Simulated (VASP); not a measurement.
# CoSbH4 (P4/mmm) in VASP: a series of runs

CoSbH4 is run at these levels: PBE; tasks: single point.

Everything below comes from runs of VASP 6.6.1. Logs are shortened: lines on timing, memory, paths and dates and some standing lists are left out, and cuts for length are marked.

## (1) The cell of the first run

Symmetry: P4/mmm, No. 123, tetragonal system. Conventional cell: a = 3.514 Å, b = 3.514 Å, c = 7.435 Å, α = 90.00°, β = 90.00°, γ = 90.00°. Co (site symmetry 4/mmm) has 4 Sb at 2.48 Å within 3.3 Å. Sb (site symmetry 4/mmm) has 4 Co at 2.48 Å within 3.3 Å. Within 1.0 Å of H (site symmetry m2m) lie 1 H at 0.74 Å.

The cell was built from a structure type or drawn by symmetry, and may not be a known phase.

## (2) Single point, PBE, collinear spin, ferromagnetic start

The input, INCAR:

```
ALGO     = Normal         # electronic algorithm
EDIFF    = 1E-6           # SCF threshold, eV
ENCUT    = 520            # plane-wave cutoff, eV
GGA      = PE             # functional
ISIF     = 2              # what is computed and relaxed
ISMEAR   = 0              # smearing method
ISPIN    = 2              # spin polarisation
LASPH    = True           # aspherical terms in the spheres
LCHARG   = False          # write CHGCAR
LMAXMIX  = 4              # l up to which the mixer works
LORBIT   = 11             # projections on sites
LREAL    = False          # projectors in reciprocal space
LWAVE    = False          # write WAVECAR
MAGMOM   = 3 0 0 0 0 0    # initial moments
NBANDS   = 22             # bands
NELM     = 150            # most SCF steps
PREC     = Accurate       # precision mode
SIGMA    = 0.2            # smearing width, eV
```

The input, KPOINTS:

```
k-points
0
Gamma
  5 5 3
```

The input, POSCAR:

```
CoSbH4
1.0
    3.5135231570      0.0000000000      0.0000000000
    0.0000000000      3.5135231570      0.0000000000
    0.0000000000      0.0000000000      7.4346108349
Co Sb H
1 1 4
Direct
    0.5000000000      0.5000000000      0.5000000000
    0.0000000000      0.0000000000      0.5000000000
    0.6059888498      0.0000000000      0.0000000000
    0.3940111502      0.0000000000      0.0000000000
    0.0000000000      0.6059888498      0.0000000000
    0.0000000000      0.3940111502      0.0000000000
```

Potentials or basis: VASP PAW PBE potentials, release 64 (Co, Sb, H).

The run is started by

```sh
$ cat potpaw_PBE.64/Co/POTCAR potpaw_PBE.64/Sb/POTCAR potpaw_PBE.64/H/POTCAR > POTCAR
$ mpirun -np 1 vasp_std > vasp.out
```

OUTCAR:

```text
EDIFF = 1E-6
   ENCUT = 520
   GGA = PE
   ISIF = 2
   ISMEAR = 0
   ISPIN = 2
   LASPH = True
   LORBIT = 11
   LREAL = False
   NELM = 150
   PREC = Accurate

 ion  position               nearest neighbor table
   1  0.500  0.500  0.500-   2 2.48   2 2.48   2 2.48   2 2.48
   2  0.000  0.000  0.500-   1 2.48   1 2.48   1 2.48   1 2.48
   3  0.606  0.000  0.000-   4 0.74
   4  0.394  0.000  0.000-   3 0.74
   5  0.000  0.606  0.000-   6 0.74
   6  0.000  0.394  0.000-   5 0.74

  LATTYP: Found a simple tetragonal cell.
 ALAT       =     3.5135231570
 C/A-ratio  =     2.1159988145

  Lattice vectors:

 A1 = (   3.5135231570,   0.0000000000,   0.0000000000)
 A2 = (   0.0000000000,   3.5135231570,   0.0000000000)
 A3 = (   0.0000000000,   0.0000000000,   7.4346108349)

Analysis of symmetry for initial positions (statically):
=====================================================================
 Subroutine PRICEL returns:
 Original cell was already a primitive cell.

 Routine SETGRP: Setting up the symmetry group for a
 simple tetragonal supercell.

 Subroutine GETGRP returns: Found 16 space group operations
 (whereof 16 operations were pure point group operations)
 out of a pool of 16 trial point group operations.

The static configuration has the point symmetry D_4h.

Analysis of symmetry for dynamics (positions and initial velocities):
=====================================================================
 Subroutine PRICEL returns:
 Original cell was already a primitive cell.

 Routine SETGRP: Setting up the symmetry group for a
 simple tetragonal supercell.

 Subroutine GETGRP returns: Found 16 space group operations
 (whereof 16 operations were pure point group operations)
 out of a pool of 16 trial point group operations.

The dynamic configuration has the point symmetry D_4h.

Analysis of structural, dynamic, and magnetic symmetry:
=====================================================================
 Subroutine PRICEL returns:
 Original cell was already a primitive cell.

 Routine SETGRP: Setting up the symmetry group for a
 simple tetragonal supercell.

 Subroutine GETGRP returns: Found 16 space group operations
 (whereof 16 operations were pure point group operations)
 out of a pool of 16 trial point group operations.
[... 126 lines left out ...]
   LRPA    =     F    only Hartree local field effects (RPA)
 spin polarized calculation
 Gauss-broadening in eV      SIGMA  =   0.20
  energy-cutoff  :      520.00
  volume of cell :       91.78
 maximum number of plane-waves:      2496
 NGX is ok and might be reduce to    28
   NGX = 13   NGY = 13   NGZ = 27

 number of electron      17.9999990 magnetization       0.0026148

 number of electron      17.9999990 magnetization      -0.0014931

 Free energy of the ion-electron system (eV)
  ---------------------------------------------------
  ext. energy  EPLUGINS =         0.00000000
  ---------------------------------------------------
  free energy    TOTEN  =       -22.81979399 eV

  energy without entropy =      -22.78509481  energy(sigma->0) =      -22.80244440

 E-fermi :   1.6248     XC(G=0):  -7.6849

 val. band max:        1.4380587914   @ k =   0.2000   0.0000   0.3333
 cond. band min:       1.7347720595   @ k =   0.2000   0.2000   0.0000
 fundamental gap:      0.2967132681
 Fermi energy:         1.6247908648

 spin component 1

 k-point     1 :       0.0000    0.0000    0.0000
  band No.  band energies     occupation
      1      -9.4585      1.00000
      2      -6.4200      1.00000
      3      -2.0942      1.00000
      4      -0.9318      1.00000
      5      -0.3691      1.00000
      6       0.3174      1.00000
[... 277 lines left out ...]
     20      12.2692      0.00000
     21      14.5956      0.00000
 Fermi energy:         1.6247908648

 spin component 2

 k-point     1 :       0.0000    0.0000    0.0000
  band No.  band energies     occupation
      1      -9.4582      1.00000
      2      -6.4200      1.00000
      3      -2.0943      1.00000
      4      -0.9315      1.00000
      5      -0.3702      1.00000
      6       0.3161      1.00000
[... 277 lines left out ...]
     20      12.2693      0.00000
     21      14.5955      0.00000
 [bands above 21 left out]

------------------------ aborting loop because EDIFF is reached ----------------------------------------

  FORCE on cell =-STRESS in cart. coord.  units (eV):
  Direction    XX          YY          ZZ          XY          YZ          ZX
  --------------------------------------------------------------------------------------
  -------------------------------------------------------------------------------------
  Total       -0.1393506     -0.1393506      0.3672297      0.0000000     -0.0000000      0.0000000
  in kB       -2.4326263     -2.4326263      6.4106866      0.0000000     -0.0000000      0.0000000
  external PRESSURE =       0.5151447 kB  Pullay stress =       0.0000000 kB

 VOLUME and BASIS-vectors are now :
 -----------------------------------------------------------------------------
  energy-cutoff  :      520.00
  volume of cell :       91.78
      direct lattice vectors                 reciprocal lattice vectors
     3.513523157  0.000000000  0.000000000     0.284614603  0.000000000  0.000000000
     0.000000000  3.513523157  0.000000000     0.000000000  0.284614603  0.000000000
     0.000000000  0.000000000  7.434610835     0.000000000  0.000000000  0.134506032

 POSITION                                       TOTAL-FORCE (eV/Angst)
 -----------------------------------------------------------------------------------
      1.75676      1.75676      3.71731        -0.000000     -0.000000      0.000000
      0.00000      0.00000      3.71731        -0.000000     -0.000000      0.000000
      2.12916      0.00000      0.00000        -0.019432     -0.000000      0.000000
      1.38437      0.00000      0.00000         0.019432     -0.000000     -0.000000
      0.00000      2.12916      0.00000         0.000000     -0.019432     -0.000000
      0.00000      1.38437      0.00000         0.000000      0.019432     -0.000000
 -----------------------------------------------------------------------------------
    total drift:                                0.000000      0.000000      0.000000

  FREE ENERGIE OF THE ION-ELECTRON SYSTEM (eV)
  ---------------------------------------------------
  free  energy   TOTEN  =       -22.8197939904 eV

  energy  without entropy=      -22.7850948098  energy(sigma->0) =      -22.80244440

 total charge

# of ion       s       p       d       tot
------------------------------------------
    1        0.389   0.308   7.525   8.223
    2        1.146   1.259   0.050   2.455
    3        0.616   0.030   0.000   0.646
    4        0.616   0.030   0.000   0.646
    5        0.616   0.030   0.000   0.646
    6        0.616   0.030   0.000   0.646
--------------------------------------------------
tot          4.000   1.688   7.575  13.263

 magnetization (x)

# of ion       s       p       d       tot
------------------------------------------
    1       -0.000  -0.000  -0.002  -0.002
    2        0.000   0.000   0.000   0.000
    3        0.000  -0.000   0.000   0.000
    4        0.000  -0.000   0.000   0.000
    5        0.000  -0.000   0.000   0.000
    6        0.000  -0.000   0.000   0.000
--------------------------------------------------
tot         -0.000   0.000  -0.002  -0.001
```

It took 89 s on 1 thread of Intel Xeon 8259CL, shared host; peak memory 0.25 GiB.

Results:

```yaml
Free_energy: -22.8198 eV
Pressure: 0.1 GPa
Largest_force: 0.019 eV/Å
Band_gap_on_the_k_mesh: zero (filled and empty bands overlap)
Net_moment: 0.00 μB per cell
Valence_electrons_inside_the_program's_atomic_spheres: Co 8.22; Sb 2.46; H 0.65
```

Forces in eV/Å, atoms in the order of the input:
```
Co   0.000  0.000  0.000
Sb   0.000  0.000  0.000
H   -0.019  0.000  0.000
H    0.019  0.000  0.000
H    0.000 -0.019  0.000
H    0.000  0.019  0.000
```

Levels at points of the mesh, in eV from the Fermi level:
Spin up:
| k point | band 5 | band 6 | band 7 | band 8 | band 9 | band 10 | band 11 | band 12 | band 13 | band 14 |
| --- | --- | --- | --- | --- | --- | --- | --- | --- | --- | --- |
| (0.00, 0.00, 0.00) | -1.99 | -1.31 | -0.54 | -0.54 | -0.45 | 0.99 | 0.99 | 5.65 | 5.87 | 6.31 |
Spin down:
```
           k point  band 7  band 8  band 9  band 10  band 11  band 12
(0.00, 0.00, 0.00)   -0.54   -0.54   -0.45     0.99     0.99     5.65
```

Caveat: spin-orbit coupling is left out, which moves the levels of the heavy elements.

## (3) Single point, PBE

This run uses another cell than the first one, of 11.53 Å³/atom.

The input, INCAR:

```
SYSTEM = CoSbH4
  PREC = Accurate
  ENCUT = 520
  EDIFF = 1E-6
  ISMEAR = 0
  SIGMA = 0.1
  LREAL = .FALSE.
  LASPH = .TRUE.
  NELM = 80
  ALGO = Normal
  ISIF = 2
  LWAVE = .FALSE.
  LCHARG = .TRUE.
  GGA = PE
  LELF = .TRUE.
  LVHAR = .TRUE.
  NBANDS = 18
```

The input, KPOINTS:

```
Automatic mesh
0
G
  12 12 4
  0 0 0
```

The input, POSCAR:

```
CoSbH4
1.0
    2.7539689961      0.0000000000      0.0000000000
    0.0000000000      2.7539689961      0.0000000000
    0.0000000000      0.0000000000      9.1214562905
Co Sb H
1 1 4
Direct
    0.5000000000      0.5000000000      0.5000000000
    0.0000000000      0.0000000000      0.0000000000
    0.5000000000      0.0000000000      0.6023635662
    0.0000000000      0.5000000000      0.3976364338
    0.5000000000      0.0000000000      0.3976364338
    0.0000000000      0.5000000000      0.6023635662
```

Potentials or basis: VASP PAW PBE potentials, release 64 (Co, Sb, H).

The run is started by

```sh
$ cat potpaw_PBE.64/Co/POTCAR potpaw_PBE.64/Sb/POTCAR potpaw_PBE.64/H/POTCAR > POTCAR
$ mpirun -np 1 vasp_std > vasp.out
```

It took 2.3 min on 1 thread of Intel Xeon 8259CL, shared host; peak memory 0.26 GiB.

Results (log left out):

| Property | Result |
| --- | --- |
| Free energy | -22.8274 eV |
| Pressure | -0.1 GPa |
| Largest force | 0.004 eV/Å |
| Band gap on the k mesh | zero (bands 9 and 10 overlap by 1.58 eV) |

Forces on the atoms (eV/Å):
```
Co   0.000  0.000  0.000
Sb   0.000  0.000  0.000
H    0.000  0.000 -0.004
H    0.000  0.000  0.004
H    0.000  0.000  0.004
H    0.000  0.000 -0.004
```

Stress tensor (GPa, compression positive):
```
 0.01  0.00  0.00
 0.00  0.01  0.00
 0.00  0.00 -0.24
```

Levels at points of the mesh, in eV from the Fermi level:
```
           k point  band 7  band 8  band 9  band 10  band 11  band 12
(0.00, 0.00, 0.00)   -1.00   -1.00   -0.57     3.81     5.50     6.74
(0.50, 0.00, 0.00)   -1.28   -1.16   -0.89    -0.11     0.52     4.05
(0.50, 0.50, 0.00)   -2.90   -2.69   -0.74    -0.45     3.15     3.40
(0.00, 0.00, 0.50)   -1.00   -1.00   -0.57     4.79     5.49     6.40
(0.50, 0.00, 0.50)   -1.28   -1.16   -0.89    -0.06     0.51     3.78
(0.50, 0.50, 0.50)   -2.96   -2.69   -0.74    -0.45     3.14     3.40
```

Caveat: spin-orbit coupling is left out, which moves the levels of the heavy elements; the run has no spin polarisation. Spin polarisation is off, so any magnetic state and its effect on volume and gap are missing.

## (4) Single point, PBE

This run uses another cell than the first one, of 18.41 Å³/atom.

The input, INCAR:

```
PREC = Accurate
ENCUT = 520
EDIFF = 1E-6
ISMEAR = 0
SIGMA = 0.1
LREAL = False
LASPH = True
NELM = 60
ALGO = Normal
ISIF = 2
LWAVE = False
LCHARG = False
GGA = PE
NBANDS = 18
```

The input, KPOINTS:

```
regular mesh
0
Gamma
  10 10 4
```

The input, POSCAR:

```
CoSbH4
1.0
    3.5185509325      0.0000000000      0.0000000000
    0.0000000000      3.5185509325      0.0000000000
    0.0000000000      0.0000000000      8.9210019236
Co Sb H
1 1 4
Direct
    0.5000000000      0.5000000000      0.5000000000
    0.0000000000      0.0000000000      0.5000000000
    0.6058109880      0.0000000000      0.0000000000
    0.3941890120      0.0000000000      0.0000000000
    0.0000000000      0.6058109880      0.0000000000
    0.0000000000      0.3941890120      0.0000000000
```

The run is started by

```sh
$ cat potpaw_PBE.64/Co/POTCAR potpaw_PBE.64/Sb/POTCAR potpaw_PBE.64/H/POTCAR > POTCAR
$ mpirun -np 1 vasp_std > vasp.out
```

Run time: 2.7 min. Hardware: 1 thread of Intel Xeon 8259CL, shared host; peak memory 0.32 GiB.

The run converged. Its results:

```yaml
Free_energy: -22.8366 eV
Pressure: -0.2 GPa
Largest_force: 0.014 eV/Å
Band_gap_on_the_k_mesh: zero (bands 9 and 10 overlap by 0.38 eV)
```

Forces in eV/Å, atoms in the order of the input:
```
Co   0.000  0.000  0.000
Sb   0.000  0.000  0.000
H   -0.014  0.000  0.000
H    0.014  0.000  0.000
H    0.000 -0.014  0.000
H    0.000  0.014  0.000
```

Stress tensor (GPa, compression positive):
```
-0.24  0.00  0.00
 0.00 -0.24  0.00
 0.00  0.00 -0.08
```

Levels at points of the mesh, in eV from the Fermi level:
```csv
k point,band 7,band 8,band 9,band 10,band 11,band 12
"(0.00, 0.00, 0.00)",-0.42,-0.42,-0.39,1.11,1.11,4.68
"(0.50, 0.00, 0.00)",-0.63,-0.40,-0.18,1.47,2.88,5.33
"(0.50, 0.50, 0.00)",-0.83,-0.56,-0.19,0.43,0.77,1.28
"(0.00, 0.00, 0.50)",-0.42,-0.42,-0.42,1.11,1.11,3.60
"(0.50, 0.00, 0.50)",-0.63,-0.40,-0.19,1.49,2.97,5.33
"(0.50, 0.50, 0.50)",-0.83,-0.56,-0.18,0.43,0.74,1.28
```

Caveat: spin-orbit coupling is left out, which moves the levels of the heavy elements; the run has no spin polarisation.
